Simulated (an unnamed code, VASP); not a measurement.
**LiMg: VASP beside the unnamed code**

```xyz
4
Lattice="4.9126 0.0000 0.0000 0.0000 3.3402 0.0000 0.0000 0.0000 4.9340" Properties=species:S:1:pos:R:3 pbc="T T T"
Li    3.6845    0.0000    1.2686
Li    1.2282    0.0000    3.6654
Mg    1.2282    1.6701    1.2033
Mg    3.6845    1.6701    3.7307
```

Alike in both runs: task single point; functional LDA; k mesh 5 × 8 × 5; occupations gaussian, width 0.1 eV; no spin polarisation.

|  | VASP | unnamed code |
| --- | --- | --- |
| version | VASP 6.6.1 | unnamed code |
| potentials or method | VASP PAW LDA potentials, release 64 (Li_sv, Mg), cutoff 520 eV | plane waves, PAW |
| valence electrons in the cell | 10 | 26 |

|  | VASP | unnamed code | unnamed code less VASP |
| --- | --- | --- | --- |
| gap on the k mesh at the Fermi level (eV) | none | none | - |
| rms of the force components (eV/Å) | 0.007 | 0.007 | -0.0001 |

LDA's correlation is that of Perdew and Zunger in VASP and of Perdew and Wang (1992) in the unnamed code. Atom by atom the forces differ by 0.000 eV/Å (rms over components). A gap of «none» marks a metal or a gap that the smearing closes. VASP's potentials hold 10 valence electrons a cell and the unnamed code's 26, so a difference there can come from the potentials and not from the codes.

Noted on VASP's run: the cutoff is under 1.25 times that of the potentials, so the pressure is a little rough.
